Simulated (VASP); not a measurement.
W, 1 atom in the cell. It takes space group Im-3m (No. 229, cubic). The conventional cell has a = 3.153 Å, b = 3.153 Å, c = 3.153 Å, α = 90.00°, β = 90.00°, γ = 90.00°. W (site symmetry m-3m) has 14 W at 2.73 to 3.15 Å within 3.6 Å. 

```yaml
Program: VASP 6.6.1
Task: relaxation of cell and atoms
Functional: PBEsol
Potentials_or_basis: VASP PAW PBE potentials, release 64 (W_sv)
Cutoff: 500 eV
k_mesh: 19 × 19 × 19
Occupations: methfessel-paxton, width 0.1 eV
Spin: no spin polarisation
Dipole_correction: no
Further_INCAR_settings: ALGO = Normal; EDIFF = 1e-07; IBRION = 2; EDIFFG = -0.02; NSW = 80; ISIF = 3
```

Potentials or basis: VASP PAW PBE potentials, release 64 (W_sv).

Command:

```console
$ cat potpaw_PBE.64/W_sv/POTCAR > POTCAR
$ mpirun -np 1 vasp_std > vasp.out
```

Hardware: 1 thread of Intel Xeon 8481C, with other jobs on the host.

Task: Estimate the wall time of this run.

Result: Wall time 76 s on 1 thread of Intel Xeon 8481C, with other jobs on the host, peak memory 0.16 GiB. Counts: scf iterations 24, k points 220, ion steps 3.
